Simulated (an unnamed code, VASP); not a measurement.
**Two plane-wave programs on Zr7Ge**

```
CELL_PARAMETERS angstrom
-3.51857 3.51857 3.51857
3.51857 -3.51857 3.51857
3.51857 3.51857 -3.51857
ATOMIC_POSITIONS crystal
Zr 0.00000 0.50000 0.50000
Zr 0.50000 0.00000 0.50000
Zr 0.50000 0.50000 0.00000
Zr 0.50000 0.50000 0.50000
Zr 0.00000 0.00000 0.50000
Zr 0.00000 0.50000 0.00000
Zr 0.50000 0.00000 0.00000
Ge 0.00000 0.00000 0.00000
```

Alike in both runs: task relaxation of cell and atoms; functional PBE; k mesh 8 × 8 × 8; occupations gaussian, width 0.1 eV; no spin polarisation.

|  | VASP | unnamed code |
| --- | --- | --- |
| version | VASP 6.6.1 | unnamed code |
| potentials or method | VASP PAW PBE potentials, release 64 (Zr_sv, Ge_d) | scalar-relativistic, plane waves, PAW |
| plane-wave cutoff (eV) | 620 | 420 |
| valence electrons in the cell | 98 | 98 |

```tsv
	VASP	unnamed code	unnamed code less VASP
gap on the k mesh at the Fermi level, each at its own relaxed structure (eV)	none	none	-
relaxed volume (Å³/atom)	21.82	21.80	-0.016
relaxed length of the cell vector where the two differ most in proportion (Å)	6.098	6.097	-0.0015
```

A gap of «none» marks a metal or a gap that the smearing closes.

How long it took:

|  | VASP | unnamed code |
| --- | --- | --- |
| wall time | not given | 20 s |
| run on | 4 cores (one MPI rank each) | 1 thread |
| processor | Intel Xeon Platinum 8259CL (Skylake/Cascade Lake) | AMD EPYC 9R45 (Zen 5) |
| launch command | `mpirun -np 4 vasp_std > vasp.out` | `dft run input.yaml --threads 1 --pin off --max-ram 2560MiB --backend cpu --events-out ev --progress --plain --runs-dir out` |

Each time is that of a single run on a shared host, so it is rough. The unnamed code's time covers its whole relaxation, of 4 steps. The unnamed code was a development build. These times show the scale of the cost.
